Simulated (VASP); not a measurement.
# Al3Pd (P1) in VASP: notebook, part 2 of 2

VASP 6.6.1. Earlier steps stand in the parts before.

## Step 4: Single point, PBE (atoms moved at random and the cell strained at random)

Contents of INCAR:

```
PREC     = Accurate       # precision mode
ENCUT    = 520            # plane-wave cutoff, eV
EDIFF    = 1E-6           # SCF threshold, eV
ISMEAR   = 0              # smearing method
SIGMA    = 0.1            # smearing width, eV
LREAL    = False          # projectors in reciprocal space
LASPH    = True           # aspherical terms in the spheres
NELM     = 60             # most SCF steps
ALGO     = Fast           # electronic algorithm
ISIF     = 2              # what is computed and relaxed
LWAVE    = False          # write WAVECAR
LCHARG   = True           # write CHGCAR
GGA      = PE             # functional
LELF     = True           # ELF
LVHAR    = True         
NBANDS   = 18             # bands
```

Contents of KPOINTS:

```
Automatic mesh
0
Gamma
  8 8 8
```

Contents of POSCAR:

```
Al3Pd
1.0
    4.0261111134     -0.0217623859     -0.0221883929
   -0.0217623859      3.9215980308      0.0236666339
   -0.0221883929      0.0236666339      3.9853406024
Al Pd
3 1
Direct
   -0.0134905822      0.5110067534      0.5066749913
    0.5104671937      0.0047700051      0.4980923938
    0.4691234100      0.5057713553      0.0056699637
    0.0094450547     -0.0011650214      0.0071644243
```

Potentials or basis: VASP PAW PBE potentials, release 64 (Al, Pd).

Launch:

```console
$ cat potpaw_PBE.64/Al/POTCAR potpaw_PBE.64/Pd/POTCAR > POTCAR
$ mpirun -np 1 vasp_std > vasp.out
```

OUTCAR:

```text
PREC = Accurate
   ENCUT = 520
   EDIFF = 1E-6
   ISMEAR = 0
   LREAL = False
   LASPH = True
   NELM = 60
   ISIF = 2
   GGA = PE

 ion  position               nearest neighbor table
   1  0.987  0.511  0.507-   2 2.74   2 2.74   4 2.75   3 2.76   4 2.78   3 2.80   4 2.82   4 2.85
                             2 2.85   3 2.87   3 2.90   2 2.91
   2  0.510  0.005  0.498-   1 2.74   1 2.74   3 2.77   3 2.79   4 2.79   3 2.80   4 2.82   4 2.84
                             3 2.84   1 2.85   4 2.88   1 2.91
   3  0.469  0.506  0.006-   4 2.69   4 2.70   1 2.76   2 2.77   2 2.79   1 2.80   2 2.80   2 2.84
                             1 2.87   4 2.89   1 2.90   4 2.96
   4  0.009  0.999  0.007-   3 2.69   3 2.70   1 2.75   1 2.78   2 2.79   1 2.82   2 2.82   2 2.84
                             1 2.85   2 2.88   3 2.89   3 2.96

  LATTYP: Found a triclinic cell.
 ALAT       =     3.9217298257
 B/A-ratio  =     1.4252871503
 C/A-ratio  =     1.0162537491
 COS(alpha) =     0.0004191384
 COS(beta)  =     0.0120034633
 COS(gamma) =     0.6936987992

  Lattice vectors:

 A1 = (   0.0217623859,  -3.9215980308,  -0.0236666339)
 A2 = (  -4.0043487275,  -3.8998356449,  -0.0014782410)
 A3 = (   0.0221883929,  -0.0236666339,  -3.9853406024)

Analysis of symmetry for initial positions (statically):
=====================================================================
 Subroutine PRICEL returns:
 Original cell was already a primitive cell.

 Routine SETGRP: Setting up the symmetry group for a
 triclinic supercell.

 Subroutine GETGRP returns: Found  1 space group operations
 (whereof  1 operations were pure point group operations)
 out of a pool of  2 trial point group operations.

The static configuration has the point symmetry C_1 .

Analysis of symmetry for dynamics (positions and initial velocities):
=====================================================================
 Subroutine PRICEL returns:
 Original cell was already a primitive cell.

 Routine SETGRP: Setting up the symmetry group for a
 triclinic supercell.

 Subroutine GETGRP returns: Found  1 space group operations
 (whereof  1 operations were pure point group operations)
 out of a pool of  2 trial point group operations.

The dynamic configuration has the point symmetry C_1 .

 Subroutine INISYM returns: Found  1 space group operations
 (whereof  1 operations are pure point group operations),
 and found     1 'primitive' translations

----------------------------------------------------------------------------------------

                                     Primitive cell

  volume of cell :      62.9177

  direct lattice vectors                    reciprocal lattice vectors
     4.026111113 -0.021762386 -0.022188393     0.248393622  0.001370130  0.001374796
    -0.021762386  3.921598031  0.023666634     0.001370130  0.255014785 -0.001506757
    -0.022188393  0.023666634  3.985340602     0.001374796 -0.001506757  0.250936184

  length of vectors
     4.026231069  3.921729826  3.985472638     0.248401205  0.255022917  0.250944474

  position of ions in fractional coordinates (direct lattice)
     0.986509418  0.511006753  0.506674991
     0.510467194  0.004770005  0.498092394
     0.469123410  0.505771355  0.005669964
[... 36 lines left out ...]
            Coordinates               Weight
  0.000000  0.000000  0.000000      1.000000
  0.125000 -0.000000  0.000000      2.000000
  0.250000 -0.000000  0.000000      2.000000
  0.375000 -0.000000  0.000000      2.000000
  0.500000 -0.000000  0.000000      1.000000
  0.000000  0.125000  0.000000      2.000000
[... 16 lines left out ...]
  0.125000  0.375000  0.000000      2.000000
  0.250000  0.375000  0.000000      2.000000
 [... further k-points ...]
   k-points           NKPTS =    260   k-points in BZ     NKDIM =    260   number of bands    NBANDS=     18
   number of dos      NEDOS =    301   number of ions     NIONS =      4
   total plane-waves  NPLWV =  27000
   dimension x,y,z NGX =    30 NGY =   30 NGZ =   30
   dimension x,y,z NGXF=    60 NGYF=   60 NGZF=   60
   ions per type =               3   1
   NGX,Y,Z   is equivalent  to a cutoff of  12.39, 12.72, 12.51 a.u.
   NGXF,Y,Z  is equivalent  to a cutoff of  24.77, 25.43, 25.03 a.u.
 SYSTEM =  unknown system
   PREC   = accura    normal or accurate (medium, high low for compatibility)
   ISTART =      0    job   : 0-new  1-cont  2-samecut
   ICHARG =      2    charge: 1-file 2-atom 10-const
   ISPIN  =      1    spin polarized calculation?
   LNONCOLLINEAR =      F non collinear calculations
   LSORBIT =      F    spin-orbit coupling
   LASPH  =      T    aspherical Exc in radial PAW
   ENCUT  =  520.0 eV  38.22 Ry    6.18 a.u.   7.49  7.29  7.41*2*pi/ulx,y,z
   NELM   =     60;   NELMIN=  2; NELMDL= -5     # of ELM steps
   EDIFF  = 0.1E-05   stopping-criterion for ELM
   LREAL  =      F    real-space projection
   EDIFFG = 0.1E-04   stopping-criterion for IOM
   NSW    =      0    number of steps for IOM
   IBRION =     -1    ionic relax: 0-MD 1-quasi-New 2-CG
   NFREE  =      0    steps in history (QN), initial steepest desc. (CG)
   ISIF   =      2    stress and relaxation
   ISYM   =      2    0-nonsym 1-usesym 2-fastsym
   POTIM  = 0.5000    time-step for ionic-motion
   TEBEG  =    0.0;   TEEND  =   0.0 temperature during run
   PSTRESS=    0.0 pullay stress
   NELECT =      19.0000    total number of electrons
   NUPDOWN=      -1.0000    fix difference up-down
   EMIN   =  10.00;   EMAX   =-10.00  energy-range for DOS
   EFERMI =   0.00;   METHOD = LEGACY
   ISMEAR =     0;   SIGMA  =   0.10  broadening in eV -4-tet -1-fermi 0-gaus
   EFERMI_NEDOS =   21; number of points for ismear=-14 and -15
   IALGO  =     68    algorithm
   IMIX   =      4    mixing-type and parameters
     AMIX     =   0.40;   BMIX     =  1.00
     AMIX_MAG =   1.60;   BMIX_MAG =  1.00
  volume/ion in A,a.u.               =      15.73       106.15
  Fermi-wavevector in a.u.,A,eV,Ry     =   1.098336  2.075554 16.413277  1.206342
  Thomas-Fermi vector in A             =   2.234712
   LORBIT       =      0    0 simple, 1 ext, 2 COOP (PROOUT), +10 PAW based schemes
   GGA     = PE    functional components
   LHFCALC =     F    Hartree Fock is set to
   AEXX    =    0.0000 exact exchange contribution
   IVDW    =     0    specifies the selected vdW correction
   LEPSILON=     F    determine dielectric tensor
   LRPA    =     F    only Hartree local field effects (RPA)
 non-spin polarized calculation
 RMM-DIIS sequential band-by-band and
 Gauss-broadening in eV      SIGMA  =   0.10
  energy-cutoff  :      520.00
  volume of cell :       62.92
 maximum number of plane-waves:      1721
 NGX is ok and might be reduce to    30
   NGX = 15   NGY = 15   NGZ = 15

 number of electron      19.0000005 magnetization

 Free energy of the ion-electron system (eV)
  ---------------------------------------------------
  ext. energy  EPLUGINS =         0.00000000
  ---------------------------------------------------
  free energy    TOTEN  =       -17.79039983 eV

  energy without entropy =      -17.78315138  energy(sigma->0) =      -17.78677561

 E-fermi :   8.9843     XC(G=0): -10.9649

 val. band max:        8.9738588218   @ k =  -0.1250   0.3750   0.3750
 cond. band min:       8.9886165456   @ k =  -0.3750  -0.3750   0.1250
 fundamental gap:      0.0147577239
 Fermi energy:         8.9842999373

 k-point     1 :       0.0000    0.0000    0.0000
  band No.  band energies     occupation
      1      -1.8866      2.00000
      2       4.0468      2.00000
      3       4.0994      2.00000
      4       5.3826      2.00000
      5       5.4079      2.00000
      6       5.4189      2.00000
[... 481 lines left out ...]
      5       4.7869      2.00000
      6       5.1722      2.00000
[... 10 lines left out ...]
     17      16.3966      0.00000
     18      16.9660      0.00000

 [... further k-points ...]

------------------------ aborting loop because EDIFF is reached ----------------------------------------

  FORCE on cell =-STRESS in cart. coord.  units (eV):
  Direction    XX          YY          ZZ          XY          YZ          ZX
  --------------------------------------------------------------------------------------
  -------------------------------------------------------------------------------------
  Total       -0.6936858      0.0820007     -0.4137033     -0.0394534     -0.0583377      0.0555994
  in kB      -17.6644807      2.0881220    -10.5348182     -1.0046674     -1.4855499      1.4158216
  external PRESSURE =      -8.7037257 kB  Pullay stress =       0.0000000 kB

 VOLUME and BASIS-vectors are now :
 -----------------------------------------------------------------------------
  energy-cutoff  :      520.00
  volume of cell :       62.92
      direct lattice vectors                 reciprocal lattice vectors
     4.026111113 -0.021762386 -0.022188393     0.248393622  0.001370130  0.001374796
    -0.021762386  3.921598031  0.023666634     0.001370130  0.255014785 -0.001506757
    -0.022188393  0.023666634  3.985340602     0.001374796 -0.001506757  0.250936184

 POSITION                                       TOTAL-FORCE (eV/Angst)
 -----------------------------------------------------------------------------------
      3.94943      1.99449      2.00948         0.021452     -0.113106     -0.011002
      2.04404      0.01939      1.97385        -0.288686      0.082412      0.129720
      1.87761      1.97336      0.02416         0.367876     -0.018300     -0.080007
      0.01613      3.91699      0.05198        -0.100642      0.048994     -0.038710
 -----------------------------------------------------------------------------------
    total drift:                               -0.001486      0.000720     -0.000270

  FREE ENERGIE OF THE ION-ELECTRON SYSTEM (eV)
  ---------------------------------------------------
  free  energy   TOTEN  =       -17.7903998338 eV

  energy  without entropy=      -17.7831513775  energy(sigma->0) =      -17.78677561
```

It took 3.2 min on 1 thread of Intel Xeon Platinum 8259CL at 2.50GHz (Skylake/Cascade Lake), shared host; peak memory 0.37 GiB.

Results:

- Free energy: -17.7904 eV
- Pressure: -0.9 GPa
- Largest force: 0.377 eV/Å

Forces in eV/Å, atoms in the order of the input:
```
Al   0.021 -0.113 -0.011
Al  -0.289  0.082  0.130
Al   0.368 -0.018 -0.080
Pd  -0.101  0.049 -0.039
```

Stress tensor (GPa, compression positive):
```
-1.77 -0.10  0.14
-0.10  0.21 -0.15
 0.14 -0.15 -1.05
```

Levels at points of the mesh, in eV from the Fermi level:
| k point | band 7 | band 8 | band 9 | band 10 | band 11 | band 12 |
| --- | --- | --- | --- | --- | --- | --- |
| (0.00, 0.00, 0.00) | -2.39 | -2.25 | -1.99 | 0.13 | 1.55 | 1.83 |
| (0.50, 0.00, 0.00) | -3.10 | 0.46 | 0.73 | 0.95 | 1.09 | 1.24 |
| (0.00, 0.50, 0.00) | -3.00 | 0.39 | 0.58 | 0.71 | 1.17 | 1.27 |
| (0.50, 0.50, 0.00) | -3.09 | -2.71 | -2.47 | 1.14 | 3.44 | 3.57 |
| (0.00, 0.00, 0.50) | -3.05 | 0.44 | 0.77 | 0.80 | 1.04 | 1.24 |
| (0.50, 0.00, 0.50) | -3.11 | -2.75 | -2.43 | 1.28 | 3.62 | 3.77 |
| (0.00, 0.50, 0.50) | -3.07 | -2.68 | -2.47 | 1.02 | 3.07 | 3.38 |
| (0.50, 0.50, 0.50) | -3.53 | -3.08 | -3.05 | -1.17 | -0.76 | -0.66 |

Caveat: the cell differs from its parent crystal (atoms moved at random and the cell strained at random).

## Step 5: Single point, PBE

Contents of INCAR:

```
SYSTEM = Al3Pd
PREC = Accurate
ENCUT = 520
EDIFF = 1E-6
ISMEAR = 0
SIGMA = 0.1
LREAL = .False.
LASPH = .True.
NELM = 100
ALGO = Fast
ISIF = 2
LWAVE = .False.
LCHARG = .True.
GGA = PE
LELF = .True.
LVHAR = .True.
NBANDS = 18
```

Contents of KPOINTS:

```
regular mesh
0
Gamma
  8 8 8
  0 0 0
```

POSCAR is that of step 4.

Launch:

```console
$ cat potpaw_PBE.64/Al/POTCAR potpaw_PBE.64/Pd/POTCAR > POTCAR
$ mpirun -np 1 vasp_std > vasp.out
```

Wall time 3.3 min (1 thread of Intel Xeon Platinum 8259CL at 2.50GHz (Skylake/Cascade Lake), shared host); peak memory 0.38 GiB.

The run converged. Its results:

```yaml
Free_energy: -17.7904 eV
Pressure: -0.9 GPa
Largest_force: 0.377 eV/Å
```

Forces on the atoms (eV/Å):
```
Al   0.021 -0.113 -0.011
Al  -0.289  0.082  0.130
Al   0.368 -0.018 -0.080
Pd  -0.101  0.049 -0.039
```

Stress tensor (GPa, compression positive):
```
-1.77 -0.10  0.14
-0.10  0.21 -0.15
 0.14 -0.15 -1.05
```

Levels at points of the mesh, in eV from the Fermi level:
| k point | band 7 | band 8 | band 9 | band 10 | band 11 | band 12 |
| --- | --- | --- | --- | --- | --- | --- |
| (0.00, 0.00, 0.00) | -2.39 | -2.25 | -1.99 | 0.13 | 1.55 | 1.83 |
| (0.50, 0.00, 0.00) | -3.10 | 0.46 | 0.73 | 0.95 | 1.09 | 1.24 |
| (0.00, 0.50, 0.00) | -3.00 | 0.39 | 0.58 | 0.71 | 1.17 | 1.27 |
| (0.50, 0.50, 0.00) | -3.09 | -2.71 | -2.47 | 1.14 | 3.44 | 3.57 |
| (0.00, 0.00, 0.50) | -3.05 | 0.44 | 0.77 | 0.80 | 1.04 | 1.24 |
| (0.50, 0.00, 0.50) | -3.11 | -2.75 | -2.43 | 1.28 | 3.62 | 3.77 |
| (0.00, 0.50, 0.50) | -3.07 | -2.68 | -2.47 | 1.02 | 3.07 | 3.38 |
| (0.50, 0.50, 0.50) | -3.53 | -3.08 | -3.05 | -1.17 | -0.76 | -0.66 |

## Step 6: Summary

| k mesh | cutoff (eV) | gap on the mesh (eV) | pressure (GPa) | largest force (eV/Å) |
| --- | --- | --- | --- | --- |
| 2 × 4 × 4 | 500 | none | -1.1 | 0.38 |
| 4 × 4 × 4 | 500 | none | -0.8 | 0.39 |
| 8 × 8 × 8 | 520 | none | -0.9 | 0.38 |

Alike in all rows: task single point; level PBE; potentials or basis VASP PAW PBE potentials, release 64 (Al, Pd); no spin polarisation; cell as given; smearing gaussian 0.1 eV.

Caveats: some runs use coarse meshes.

Total energies depend on the potentials used, so only differences within one code and one set of settings carry meaning.
